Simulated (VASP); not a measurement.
# GdO (F-43m) in VASP: notebook

Runs on GdO. Level: PBE+U. Tasks: single point.

Everything below comes from runs of VASP 6.6.1. Logs are shortened: lines on timing, memory, paths and dates and some standing lists are left out, and cuts for length are marked.

### Step 1. The cell of the first run

The structure is cubic, space group F-43m (No. 216). The conventional cell has a = 5.397 Å, b = 5.397 Å, c = 5.397 Å, α = 90.00°, β = 90.00°, γ = 90.00°. Within 3.1 Å of Gd (site symmetry -43m) lie 4 O at 2.34 Å. O (site symmetry -43m) has 4 Gd at 2.34 Å within 3.1 Å.

### Step 2. Single point, PBE+U, collinear spin, antiferromagnetic start

INCAR

```
SYSTEM = GdO
PREC = Accurate
ENCUT = 520
EDIFF = 1E-6
ISMEAR = 0
SIGMA = 0.05
LREAL = .FALSE.
LASPH = .TRUE.
NELM = 150
ALGO = Normal
ISIF = 2
LWAVE = .FALSE.
LCHARG = .FALSE.
ISPIN = 2
MAGMOM = 7 -7 0 0
LORBIT = 11
LMAXMIX = 6
LDAU = .TRUE.
LDAUTYPE = 2
LDAUL = 3 -1
LDAUU = 6 0
LDAUJ = 0 0
LDAUPRINT = 1
GGA = PE
NBANDS = 36
```

KPOINTS

```
Automatic mesh
0
G
  10 10 5
  0 0 0
```

POSCAR

```
GdO
1.0
    0.0000000000      2.6984308834      2.6984308834
    5.3968617668      2.6984308834      2.6984308834
    5.3968617668      5.3968617668      0.0000000000
Gd O
2 2
Direct
    0.0000000000      0.0000000000      0.0000000000
    0.0000000000      0.0000000000      0.5000000000
    0.2500000000      0.2500000000      0.0000000000
    0.2500000000      0.2500000000      0.5000000000
```

Potentials or basis: VASP PAW PBE potentials, release 64 (Gd, O).

On the command line:

```
> cat potpaw_PBE.64/Gd/POTCAR potpaw_PBE.64/O/POTCAR > POTCAR
> mpirun -np 1 vasp_std > vasp.out
```

OUTCAR:

```text
SYSTEM = GdO
   PREC = Accurate
   ENCUT = 520
   EDIFF = 1E-6
   ISMEAR = 0
   LREAL = .FALSE.
   LASPH = .TRUE.
   NELM = 150
   ISIF = 2
   ISPIN = 2
   LORBIT = 11
   GGA = PE

 ion  position               nearest neighbor table
   1  0.000  0.000  0.000-   3 2.34   4 2.34   4 2.34   3 2.34
   2  0.000  0.000  0.500-   4 2.34   3 2.34   3 2.34   4 2.34
   3  0.250  0.250  0.000-   1 2.34   2 2.34   1 2.34   2 2.34
   4  0.250  0.250  0.500-   2 2.34   1 2.34   1 2.34   2 2.34

  LATTYP: Found a simple tetragonal cell.
 ALAT       =     3.8161575524
 C/A-ratio  =     1.4142135624

  Lattice vectors:

 A1 = (   0.0000000000,  -2.6984308834,   2.6984308834)
 A2 = (   0.0000000000,  -2.6984308834,  -2.6984308834)
 A3 = (   5.3968617668,   0.0000000000,   0.0000000000)

Analysis of symmetry for initial positions (statically):
=====================================================================
 Subroutine PRICEL returns following result:

  LATTYP: Found a face centered cubic cell.
 ALAT       =     5.3968617668
[... 12 lines left out ...]
 Subroutine GETGRP returns: Found  8 space group operations
 (whereof  8 operations were pure point group operations)
 out of a pool of 16 trial point group operations.

The static configuration has the point symmetry D_2d.

Analysis of symmetry for dynamics (positions and initial velocities):
=====================================================================
 Subroutine PRICEL returns following result:

  LATTYP: Found a face centered cubic cell.
 ALAT       =     5.3968617668
[... 12 lines left out ...]
 Subroutine GETGRP returns: Found  8 space group operations
 (whereof  8 operations were pure point group operations)
 out of a pool of 16 trial point group operations.

The dynamic configuration has the point symmetry D_2d.

Analysis of structural, dynamic, and magnetic symmetry:
=====================================================================
 Subroutine PRICEL returns following result:

  LATTYP: Found a face centered cubic cell.
 ALAT       =     5.3968617668
[... 12 lines left out ...]
 Subroutine GETGRP returns: Found  8 space group operations
 (whereof  8 operations were pure point group operations)
 out of a pool of 16 trial point group operations.

The overall configuration has the point symmetry D_2d.

 Subroutine INISYM returns: Found  8 space group operations
 (whereof  8 operations are pure point group operations),
[... 177 lines left out ...]
  o =  0.9919  v =  0.0000  0.0000 -0.0000  0.1419  0.0000  0.9899  0.0000  0.0000  0.0000  0.0000  0.0000  0.0000  0.0000  0.0000      0.0000  0.0000  0.0000  0.0000  0.0000  0.0000  0.0000  0.0000  0.0000  0.0000  0.0000  0.0000  0.0000  0.0000
  o =  0.9919  v =  0.4940 -0.0000 -0.8695 -0.0000  0.0000 -0.0000  0.0000  0.0000  0.0000  0.0000  0.0000  0.0000  0.0000  0.0000      0.0000  0.0000  0.0000  0.0000  0.0000  0.0000  0.0000  0.0000  0.0000  0.0000  0.0000  0.0000  0.0000  0.0000
  o =  0.9934  v = -0.0000 -1.0000  0.0000  0.0000  0.0000  0.0000  0.0000  0.0000  0.0000  0.0000  0.0000  0.0000  0.0000  0.0000      0.0000  0.0000  0.0000  0.0000  0.0000  0.0000  0.0000  0.0000  0.0000  0.0000  0.0000  0.0000  0.0000  0.0000

atom =   2  type =  1  l = 3

 onsite density matrix

spin component  1

  0.0042  0.0000  0.0002  0.0000  0.0000 -0.0000  0.0000
  0.0000  0.0214 -0.0000  0.0000  0.0000  0.0000 -0.0000
  0.0002 -0.0000  0.0038  0.0000  0.0000  0.0000 -0.0000
  0.0000  0.0000  0.0000  0.0043 -0.0000 -0.0001 -0.0000
  0.0000  0.0000  0.0000 -0.0000  0.0038  0.0000 -0.0002
 -0.0000  0.0000  0.0000 -0.0001  0.0000  0.0037  0.0000
  0.0000 -0.0000 -0.0000 -0.0000 -0.0002  0.0000  0.0039

spin component  2

  0.9917 -0.0000 -0.0001 -0.0000  0.0000  0.0000 -0.0000
 -0.0000  0.9934  0.0000 -0.0000  0.0000  0.0000 -0.0000
 -0.0001  0.0000  0.9919  0.0000 -0.0000  0.0000 -0.0000
 -0.0000 -0.0000  0.0000  0.9916  0.0000  0.0000 -0.0000
  0.0000  0.0000 -0.0000  0.0000  0.9918  0.0000  0.0002
  0.0000  0.0000  0.0000  0.0000  0.0000  0.9919  0.0000
 -0.0000 -0.0000 -0.0000 -0.0000  0.0002  0.0000  0.9917

 occupancies and eigenvectors

  o =  0.0036  v =  0.0000  0.0000 -0.0000 -0.0000 -0.7906 -0.0000 -0.6124  0.0000  0.0000  0.0000  0.0000  0.0000  0.0000  0.0000      0.0000  0.0000  0.0000  0.0000  0.0000  0.0000  0.0000  0.0000  0.0000  0.0000  0.0000  0.0000  0.0000  0.0000
  o =  0.0037  v =  0.0001 -0.0000 -0.0002  0.2427 -0.0000  0.9701 -0.0000  0.0000  0.0000  0.0000  0.0000  0.0000  0.0000  0.0000      0.0000  0.0000  0.0000  0.0000  0.0000  0.0000  0.0000  0.0000  0.0000  0.0000  0.0000  0.0000  0.0000  0.0000
  o =  0.0037  v =  0.4022  0.0000 -0.9156 -0.0000  0.0000 -0.0002  0.0000  0.0000  0.0000  0.0000  0.0000  0.0000  0.0000  0.0000      0.0000  0.0000  0.0000  0.0000  0.0000  0.0000  0.0000  0.0000  0.0000  0.0000  0.0000  0.0000  0.0000  0.0000
  o =  0.0041  v =  0.0000  0.0000 -0.0000  0.0000 -0.6124 -0.0000  0.7906  0.0000  0.0000  0.0000  0.0000  0.0000  0.0000  0.0000      0.0000  0.0000  0.0000  0.0000  0.0000  0.0000  0.0000  0.0000  0.0000  0.0000  0.0000  0.0000  0.0000  0.0000
  o =  0.0043  v = -0.0001 -0.0000 -0.0001  0.9701  0.0000 -0.2427 -0.0000  0.0000  0.0000  0.0000  0.0000  0.0000  0.0000  0.0000      0.0000  0.0000  0.0000  0.0000  0.0000  0.0000  0.0000  0.0000  0.0000  0.0000  0.0000  0.0000  0.0000  0.0000
  o =  0.0043  v =  0.9156 -0.0000  0.4022  0.0001  0.0000 -0.0000 -0.0000  0.0000  0.0000  0.0000  0.0000  0.0000  0.0000  0.0000      0.0000  0.0000  0.0000  0.0000  0.0000  0.0000  0.0000  0.0000  0.0000  0.0000  0.0000  0.0000  0.0000  0.0000
  o =  0.0214  v =  0.0000  1.0000  0.0000  0.0000  0.0000 -0.0000  0.0000  0.0000  0.0000  0.0000  0.0000  0.0000  0.0000  0.0000      0.0000  0.0000  0.0000  0.0000  0.0000  0.0000  0.0000  0.0000  0.0000  0.0000  0.0000  0.0000  0.0000  0.0000
  o =  0.9916  v =  0.0000  0.0000  0.0000  0.0000  0.0000  0.0000  0.0000  0.0000  0.0000  0.0000  0.0000  0.6124 -0.0000 -0.7906      0.0000  0.0000  0.0000  0.0000  0.0000  0.0000  0.0000  0.0000  0.0000  0.0000  0.0000  0.0000  0.0000  0.0000
  o =  0.9916  v =  0.0000  0.0000  0.0000  0.0000  0.0000  0.0000  0.0000 -0.8695 -0.0000 -0.4940 -0.0000  0.0000  0.0000 -0.0000      0.0000  0.0000  0.0000  0.0000  0.0000  0.0000  0.0000  0.0000  0.0000  0.0000  0.0000  0.0000  0.0000  0.0000
  o =  0.9916  v =  0.0000  0.0000  0.0000  0.0000  0.0000  0.0000  0.0000  0.0000 -0.0000 -0.0000  0.9899 -0.0000 -0.1419  0.0000      0.0000  0.0000  0.0000  0.0000  0.0000  0.0000  0.0000  0.0000  0.0000  0.0000  0.0000  0.0000  0.0000  0.0000
  o =  0.9919  v =  0.0000  0.0000  0.0000  0.0000  0.0000  0.0000  0.0000  0.0000  0.0000 -0.0000  0.0000  0.7906  0.0000  0.6124      0.0000  0.0000  0.0000  0.0000  0.0000  0.0000  0.0000  0.0000  0.0000  0.0000  0.0000  0.0000  0.0000  0.0000
  o =  0.9919  v =  0.0000  0.0000  0.0000  0.0000  0.0000  0.0000  0.0000  0.4940 -0.0000 -0.8695 -0.0000  0.0000  0.0000 -0.0000      0.0000  0.0000  0.0000  0.0000  0.0000  0.0000  0.0000  0.0000  0.0000  0.0000  0.0000  0.0000  0.0000  0.0000
  o =  0.9919  v =  0.0000  0.0000  0.0000  0.0000  0.0000  0.0000  0.0000  0.0000  0.0000  0.0000  0.1419 -0.0000  0.9899 -0.0000      0.0000  0.0000  0.0000  0.0000  0.0000  0.0000  0.0000  0.0000  0.0000  0.0000  0.0000  0.0000  0.0000  0.0000
  o =  0.9934  v =  0.0000  0.0000  0.0000  0.0000  0.0000  0.0000  0.0000  0.0000 -1.0000  0.0000  0.0000  0.0000  0.0000 -0.0000      0.0000  0.0000  0.0000  0.0000  0.0000  0.0000  0.0000  0.0000  0.0000  0.0000  0.0000  0.0000  0.0000  0.0000

 number of electron      47.9999995 magnetization       0.0000000

 Free energy of the ion-electron system (eV)
  ---------------------------------------------------
  ext. energy  EPLUGINS =         0.00000000
  ---------------------------------------------------
  free energy    TOTEN  =       -42.98583193 eV

  energy without entropy =      -42.98178724  energy(sigma->0) =      -42.98380958

 E-fermi :   4.1739     XC(G=0): -10.1660

 val. band max:        4.1638310299   @ k =   0.3000   0.0000   0.0000
 cond. band min:       4.2152964008   @ k =   0.3000  -0.2000   0.2000
 fundamental gap:      0.0514653709
 Fermi energy:         4.1738919282

 spin component 1

 k-point     1 :       0.0000    0.0000    0.0000
  band No.  band energies     occupation
      1     -41.6831      1.00000
      2     -38.5340      1.00000
      3     -19.5315      1.00000
      4     -18.9887      1.00000
      5     -18.9887      1.00000
      6     -17.3319      1.00000
[... 1865 lines left out ...]
     35       7.8604      0.00000
     36       8.2933      0.00000

 [... further k-points ...]
[... 5 lines left out ...]
  --------------------------------------------------------------------------------------
  -------------------------------------------------------------------------------------
  Total       -0.1321958     -0.1431790     -0.1431790      0.0000000      0.0000000      0.0000000
  in kB       -2.6948494     -2.9187431     -2.9187431      0.0000000      0.0000000      0.0000000
  external PRESSURE =      -2.8441119 kB  Pullay stress =       0.0000000 kB

 VOLUME and BASIS-vectors are now :
 -----------------------------------------------------------------------------
  energy-cutoff  :      520.00
  volume of cell :       78.59
      direct lattice vectors                 reciprocal lattice vectors
     0.000000000  2.698430883  2.698430883    -0.185292869  0.185292869  0.185292869
     5.396861767  2.698430883  2.698430883     0.185292869 -0.185292869  0.185292869
     5.396861767  5.396861767  0.000000000     0.000000000  0.185292869 -0.185292869

 POSITION                                       TOTAL-FORCE (eV/Angst)
 -----------------------------------------------------------------------------------
      0.00000      0.00000      0.00000         0.000000      0.000000      0.000000
      2.69843      2.69843      0.00000         0.000000     -0.000000      0.000000
      1.34922      1.34922      1.34922        -0.000000     -0.000000      0.000000
      4.04765      4.04765      1.34922        -0.000000      0.000000     -0.000000
 -----------------------------------------------------------------------------------
    total drift:                               -0.000004     -0.000004     -0.000013

  FREE ENERGIE OF THE ION-ELECTRON SYSTEM (eV)
  ---------------------------------------------------
  free  energy   TOTEN  =       -42.9858319301 eV

  energy  without entropy=      -42.9817872357  energy(sigma->0) =      -42.98380958

 total charge

# of ion       s       p       d       f       tot
--------------------------------------------------
    1        2.033   5.642   0.519   6.982  15.176
    2        2.033   5.642   0.519   6.982  15.176
    3        1.571   3.420   0.000   0.000   4.990
    4        1.571   3.420   0.000   0.000   4.990
--------------------------------------------------
tot          7.208  18.124   1.037  13.964  40.332

 magnetization (x)

# of ion       s       p       d       f       tot
--------------------------------------------------
    1       -0.005  -0.084   0.069   6.894   6.874
    2        0.005   0.084  -0.069  -6.894  -6.874
    3        0.000   0.000   0.000   0.000   0.000
    4        0.000   0.000   0.000   0.000   0.000
--------------------------------------------------
tot          0.000   0.000   0.000   0.000   0.000
```

Run time: 40 min. Hardware: 1 thread of Intel Xeon 8259CL, shared host; peak memory 0.54 GiB.

What came out:

* Free energy: -42.9858 eV
* Pressure: -0.3 GPa
* Band gap on the k mesh: zero (filled and empty bands overlap)
* Net moment: 0.00 μB per cell
* Site moments: Gd +6.87, -6.87; O +0.00 μB
* Valence electrons inside the program's atomic spheres: Gd 15.18; O 4.99

Eigenvalues of the final occupation matrices:
| site | spin | trace | eigenvalues |
| --- | --- | --- | --- |
| site 1 f | 1 | 6.94 | 0.99 0.99 0.99 0.99 0.99 0.99 0.99 |
| site 1 f | 2 | 0.05 | 0.00 0.00 0.00 0.00 0.00 0.00 0.02 |
| site 2 f | 1 | 0.05 | 0.00 0.00 0.00 0.00 0.00 0.00 0.02 |
| site 2 f | 2 | 6.94 | 0.99 0.99 0.99 0.99 0.99 0.99 0.99 |

Caveat: spin-orbit coupling is left out, which moves the levels of the heavy elements. The state reached can hang on the start; a lower one may exist.

### Step 3. Single point, PBE+U, collinear spin, antiferromagnetic start

INCAR

```
SYSTEM = GdO
  PREC = Accurate
  ENCUT = 520
  EDIFF = 1E-6
  ISMEAR = 0
  SIGMA = 0.05
  LREAL = .FALSE.
  LASPH = .TRUE.
  NELM = 150
  ALGO = Normal
  ISIF = 2
  LWAVE = .FALSE.
  LCHARG = .FALSE.
  ISPIN = 2
  MAGMOM = 7 -7 0 0
  LORBIT = 11
  LMAXMIX = 6
  LDAU = .TRUE.
  LDAUTYPE = 2
  LDAUL = 3 -1
  LDAUU = 6 0
  LDAUJ = 0 0
  LDAUPRINT = 1
  GGA = PE
  NBANDS = 36
```

KPOINTS

```
regular mesh
0
G
  10 10 5
  0 0 0
```

POSCAR

```
GdO
1.0
    0.0000000000      2.6984308834      2.6984308834
    2.6984308834      0.0000000000      2.6984308834
    5.3968617668      5.3968617668      0.0000000000
Gd O
2 2
Direct
    0.0000000000      0.0000000000      0.0000000000
    0.0000000000      0.0000000000      0.5000000000
    0.2500000000      0.2500000000      0.1250000000
    0.2500000000      0.2500000000      0.6250000000
```

Potentials or basis: VASP PAW PBE potentials, release 64 (Gd, O).

On the command line:

```
> cat potpaw_PBE.64/Gd/POTCAR potpaw_PBE.64/O/POTCAR > POTCAR
> mpirun -np 1 vasp_std > vasp.out
```

OUTCAR:

```text
SYSTEM = GdO
   PREC = Accurate
   ENCUT = 520
   EDIFF = 1E-6
   ISMEAR = 0
   LREAL = .FALSE.
   LASPH = .TRUE.
   NELM = 150
   ISIF = 2
   ISPIN = 2
   LORBIT = 11
   GGA = PE

 ion  position               nearest neighbor table
   1  0.000  0.000  0.000-   3 2.34   4 2.34   3 2.34   3 2.34
   2  0.000  0.000  0.500-   3 2.34   4 2.34   4 2.34   4 2.34
   3  0.250  0.250  0.125-   1 2.34   1 2.34   1 2.34   2 2.34
   4  0.250  0.250  0.625-   2 2.34   2 2.34   1 2.34   2 2.34

  LATTYP: Found a trigonal (rhomboedric) cell.
 ALAT       =     6.6097787705
 COS(alpha) =     0.8333333333

  Lattice vectors:

 A1 = (   5.3968617668,   2.6984308834,  -2.6984308834)
[... 337 lines left out ...]
 k-point     1 :       0.0000    0.0000    0.0000
  band No.  band energies     occupation
      1     -41.7705      1.00000
      2     -38.5729      1.00000
      3     -19.5074      1.00000
      4     -19.0131      1.00000
      5     -19.0131      1.00000
      6     -17.3233      1.00000
[... 1865 lines left out ...]
     35       7.4844      0.00000
     36       8.2104      0.00000

 [... further k-points ...]
[... 5 lines left out ...]
  --------------------------------------------------------------------------------------
  -------------------------------------------------------------------------------------
  Total       -0.0418159     -0.0418159     -0.0418159      0.1487442     -0.1487442     -0.1487442
  in kB       -0.8524292     -0.8524292     -0.8524292      3.0321930     -3.0321930     -3.0321930
  external PRESSURE =      -0.8524292 kB  Pullay stress =       0.0000000 kB

 VOLUME and BASIS-vectors are now :
 -----------------------------------------------------------------------------
  energy-cutoff  :      520.00
  volume of cell :       78.59
      direct lattice vectors                 reciprocal lattice vectors
     0.000000000  2.698430883  2.698430883    -0.185292869  0.185292869  0.185292869
     2.698430883  0.000000000  2.698430883     0.185292869 -0.185292869  0.185292869
     5.396861767  5.396861767  0.000000000     0.092646434  0.092646434 -0.092646434

 POSITION                                       TOTAL-FORCE (eV/Angst)
 -----------------------------------------------------------------------------------
      0.00000      0.00000      0.00000        -0.050216     -0.050216      0.050216
      2.69843      2.69843      0.00000        -0.050216     -0.050216      0.050216
      1.34922      1.34922      1.34922         0.050216      0.050216     -0.050216
      4.04765      4.04765      1.34922         0.050216      0.050216     -0.050216
 -----------------------------------------------------------------------------------
    total drift:                               -0.001618     -0.001618      0.001611

  FREE ENERGIE OF THE ION-ELECTRON SYSTEM (eV)
  ---------------------------------------------------
  free  energy   TOTEN  =       -43.3398284529 eV

  energy  without entropy=      -43.3398284529  energy(sigma->0) =      -43.33982845

 total charge

# of ion       s       p       d       f       tot
--------------------------------------------------
    1        2.034   5.644   0.504   6.981  15.163
    2        2.034   5.644   0.504   6.981  15.163
    3        1.568   3.435   0.000   0.000   5.003
    4        1.568   3.435   0.000   0.000   5.003
--------------------------------------------------
tot          7.204  18.157   1.007  13.963  40.330

 magnetization (x)

# of ion       s       p       d       f       tot
--------------------------------------------------
    1        0.000  -0.071   0.125   6.903   6.957
    2       -0.000   0.071  -0.125  -6.903  -6.957
    3        0.002  -0.009   0.000   0.000  -0.008
    4       -0.002   0.009   0.000   0.000   0.008
--------------------------------------------------
tot          0.000   0.000   0.000   0.000   0.000
```

OSZICAR:

```text
N       E                     dE             d eps       ncg     rms          rms(c)
DAV:   1     0.430057334402E+03    0.43006E+03   -0.16676E+04 12128   0.688E+03
DAV:   2     0.878408166333E+02   -0.34222E+03   -0.28129E+03 11968   0.614E+02
DAV:   3    -0.218521145362E+02   -0.10969E+03   -0.10432E+03 13580   0.274E+02
DAV:   4    -0.345945466414E+02   -0.12742E+02   -0.12504E+02 15332   0.853E+01
[... 35 lines left out ...]
DAV:  40    -0.433398375274E+02    0.56265E-05   -0.31760E-05 15608   0.387E-02    0.261E-01
DAV:  41    -0.433398297905E+02    0.77369E-05   -0.17980E-06  8796   0.507E-02    0.124E-01
DAV:  42    -0.433398280328E+02    0.17577E-05   -0.20921E-05 13184   0.370E-02    0.641E-02
DAV:  43    -0.433398284529E+02   -0.42010E-06   -0.60676E-06  9760   0.152E-02
   1 F= -.43339828E+02 E0= -.43339828E+02  d E =-.506885E-12  mag=    -0.0000
```

Run time: 43 min. Hardware: 1 thread of Intel Xeon 8259CL, shared host; peak memory 0.43 GiB.

What came out:

* Free energy: -43.3398 eV
* Pressure: -0.1 GPa
* Band gap on the k mesh: 0.52 eV
* Net moment: 0.00 μB per cell
* Site moments: Gd +6.96, -6.96; O -0.01, +0.01 μB
* Valence electrons inside the program's atomic spheres: Gd 15.16; O 5.00

Stress tensor (GPa, compression positive):
```
-0.09  0.30 -0.30
 0.30 -0.09 -0.30
-0.30 -0.30 -0.09
```

Levels at points of the mesh, in eV from the valence-band top:
Spin up:
| k point | band 20 | band 21 | band 22 | band 23 | band 24 | band 25 | band 26 | band 27 | band 28 | band 29 |
| --- | --- | --- | --- | --- | --- | --- | --- | --- | --- | --- |
| (0.00, 0.00, 0.00) | -5.49 | -5.20 | -5.08 | -5.08 | -1.79 | 0.89 | 2.45 | 2.45 | 2.54 | 2.90 |
| (0.50, 0.00, 0.00) | -5.10 | -5.09 | -4.38 | -4.37 | -0.46 | 1.11 | 1.30 | 2.55 | 2.59 | 2.66 |
Spin down:
```tsv
k point	band 22	band 23	band 24	band 25	band 26	band 27
(0.00, 0.00, 0.00)	-5.08	-5.08	-1.79	0.89	2.45	2.45
(0.50, 0.00, 0.00)	-4.38	-4.37	-0.46	1.11	1.30	2.55
```

Eigenvalues of the final occupation matrices:
| site | spin | trace | eigenvalues |
| --- | --- | --- | --- |
| site 1 f | 1 | 6.95 | 0.99 0.99 0.99 0.99 0.99 0.99 1.00 |
| site 1 f | 2 | 0.04 | 0.00 0.00 0.00 0.00 0.00 0.00 0.02 |
| site 2 f | 1 | 0.04 | 0.00 0.00 0.00 0.00 0.00 0.00 0.02 |
| site 2 f | 2 | 6.95 | 0.99 0.99 0.99 0.99 0.99 0.99 1.00 |

Caveat: spin-orbit coupling is left out, which moves the levels of the heavy elements. The state reached can hang on the start; a lower one may exist.

The gap in the log of VASP goes by the Fermi energy; the results here count the filled bands.